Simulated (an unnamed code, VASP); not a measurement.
# La8Bi5Sb3: VASP beside the unnamed code

```
La Sb Bi
1.0
     0.00000    6.56500    6.56500
     6.56500    0.00000    6.56500
     6.56500    6.56500    0.00000
La Sb Bi
8 3 5
Direct
  0.00000 0.00000 0.00000
  0.00000 0.00000 0.50000
  0.00000 0.50000 0.00000
  0.00000 0.50000 0.50000
  0.50000 0.00000 0.00000
  0.50000 0.00000 0.50000
  0.50000 0.50000 0.00000
  0.50000 0.50000 0.50000
  0.25000 0.25000 0.25000
  0.25000 0.75000 0.25000
  0.75000 0.75000 0.75000
  0.25000 0.25000 0.75000
  0.25000 0.75000 0.75000
  0.75000 0.25000 0.25000
  0.75000 0.25000 0.75000
  0.75000 0.75000 0.25000
```

Alike in both runs: task single point; functional PBEsol; k mesh 3 × 3 × 3; occupations fermi-dirac, width 0.1 eV; no spin polarisation.

```csv
,VASP,unnamed code
version,VASP 6.6.1,unnamed code
potentials or method,"VASP PAW PBE potentials, release 64 (La, Sb, Bi_d), cutoff 500 eV","plane waves, PAW"
valence electrons in the cell,178,208
```

|  | VASP | unnamed code | unnamed code less VASP |
| --- | --- | --- | --- |
| pressure (GPa) | -1.2 | -1.1 | +0.07 |
| rms of the force components (eV/Å) | 0.068 | 0.070 | +0.0023 |

VASP's potentials were made for PBE, not for PBEsol. The functional is the same, so the differences come from potentials, cutoffs and numerics. VASP's potentials hold 178 valence electrons a cell and the unnamed code's 208, so a difference there can come from the potentials and not from the codes.

Neither program's run includes spin-orbit coupling.
